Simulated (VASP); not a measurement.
HfAu: single point with PBE

HfAu, a sheet with vacuum:

```
Hf Au
1.0
     4.55277    0.00000    0.00000
    -2.27638    3.94281    0.00000
     0.00000    0.00000   23.80000
Hf Au
1 1
Direct
  0.00000 0.00000 0.29412
  0.66667 0.33333 0.29412
```

The cell was generated, and may not be a known phase.

```
Program                : VASP 6.6.1
Task                   : single point
Functional             : PBE
Potentials or basis    : VASP PAW PBE potentials, release 64 (Hf_pv, Au)
Cutoff                 : 400 eV
k mesh                 : 6 × 6 × 1
Occupations            : gaussian, width 0.1 eV
Spin                   : no spin polarisation
Dipole correction      : yes
Further INCAR settings : ALGO = Normal; EDIFF = 1e-06; NBANDS = 18; NELMDL = -8
```

| Quantity | Value |
| --- | --- |
| Band gap on the k mesh | zero (an odd number of electrons rules out a gap without spin polarisation) |

Levels at points of the mesh, in eV from the Fermi level:
```csv
k point,band 7,band 8,band 9,band 10,band 11,band 12,band 13,band 14,band 15,band 16
"(0.00, 0.00, 0.00)",-4.60,-4.60,-4.03,-0.12,-0.12,0.44,0.63,1.43,1.43,3.72
"(0.50, 0.00, 0.00)",-4.72,-4.63,-3.45,-1.30,-0.06,0.63,1.65,2.02,2.88,3.40
```

It took 79 s on 1 thread of Intel Xeon 8481C, on a shared host, peak memory 0.35 GiB.

Caveat: spin-orbit coupling is left out, which moves the levels of the heavy elements.
